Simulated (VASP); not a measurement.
## BSbH2: single point with PBE+D3(BJ)

The system is BSbH2, a slab with vacuum.

```
CELL_PARAMETERS angstrom
3.64159 0.00000 0.00000
-1.82079 3.15371 0.00000
0.00000 0.00000 32.00000
ATOMIC_POSITIONS crystal
B 0.33333 0.66667 0.51161
Sb 0.66667 0.33333 0.48839
H 0.33333 0.66667 0.54755
H 0.66667 0.33333 0.43526
```

* Program: VASP 6.6.1
* Task: single point
* Functional: PBE
* Dispersion: D3(BJ)
* Potentials or basis: VASP PAW PBE potentials, release 64 (B, Sb_d_GW, H)
* Cutoff: 420 eV
* k mesh: 6 × 6 × 1
* Occupations: gaussian, width 0.1 eV
* Spin: no spin polarisation

| Quantity | Value |
| --- | --- |
| Largest force | 1.988 eV/Å |
| Band gap on the k mesh | 2.61 eV (least direct gap 3.00 eV) |
| Dispersion energy per atom | -0.101 eV |

Forces in eV/Å, atoms in the order of the input:
```
B    0.000  0.000 -1.988
Sb   0.000  0.000  0.839
H    0.000  0.000  1.326
H    0.000  0.000 -0.178
```

Levels at points of the mesh, in eV from the valence-band top:
| k point | band 6 | band 7 | band 8 | band 9 | band 10 | band 11 | band 12 | band 13 | band 14 | band 15 |
| --- | --- | --- | --- | --- | --- | --- | --- | --- | --- | --- |
| (0.00, 0.00, 0.00) | -12.34 | -7.09 | -3.30 | 0.00 | 0.00 | 3.00 | 3.13 | 4.03 | 4.17 | 4.55 |
| (0.50, 0.00, 0.00) | -10.01 | -7.76 | -4.76 | -3.59 | -2.01 | 2.65 | 3.26 | 4.55 | 6.88 | 6.94 |

Run time: 53 s on 1 thread of Intel(R) Xeon(R) Platinum 8375C CPU @ 2.90GHz (Ice Lake), on a shared host, peak memory 0.38 GiB.

Caveat: spin-orbit coupling is left out, which moves the levels of the heavy elements.
